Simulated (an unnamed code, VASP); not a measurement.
## Two plane-wave programs on Sc3AlP

```
Sc Al P
1.0
     4.85974    0.00000    0.00000
     0.00000    4.85974    0.00000
     0.00000    0.00000    4.85974
Sc Al P
3 1 1
Direct
  0.00000 0.50000 0.50000
  0.50000 0.00000 0.50000
  0.50000 0.50000 0.00000
  0.00000 0.00000 0.00000
  0.50000 0.50000 0.50000
```

Alike in both runs: functional PBE; k mesh 8 × 8 × 8; occupations gaussian, width 0.1 eV; no spin polarisation.

The unnamed code relaxed the structure, and its values are those at the end. VASP's run is a single point on that final structure, the one shown.

```csv
,VASP,unnamed code
version,VASP 6.6.1,unnamed code
potentials or method,"VASP PAW PBE potentials, release 64 (Sc_sv, Al, P)","scalar-relativistic, plane waves, PAW"
plane-wave cutoff (eV),520,420
valence electrons in the cell,41,41
```

|  | VASP | unnamed code | unnamed code less VASP |
| --- | --- | --- | --- |
| gap on the k mesh at the Fermi level (eV) | none | none | - |
| pressure (GPa) | 0.1 | 0.0 | -0.13 |

A gap of «none» marks a metal or a gap that the smearing closes. With one functional, cell and mesh, what is left measures potentials, basis and numerics.

Run times:

- unnamed code: 24 s of wall time on 1 thread of an Intel Xeon Platinum 8259CL (Skylake/Cascade Lake), started by `dft run input.yaml --threads 1 --pin off --max-ram 2560MiB --backend cpu --events-out ev --progress --plain --runs-dir out`.

Each time is that of a single run on a shared host, so it is rough. The unnamed code's time covers its whole relaxation, of 3 steps. The unnamed code was a development build.
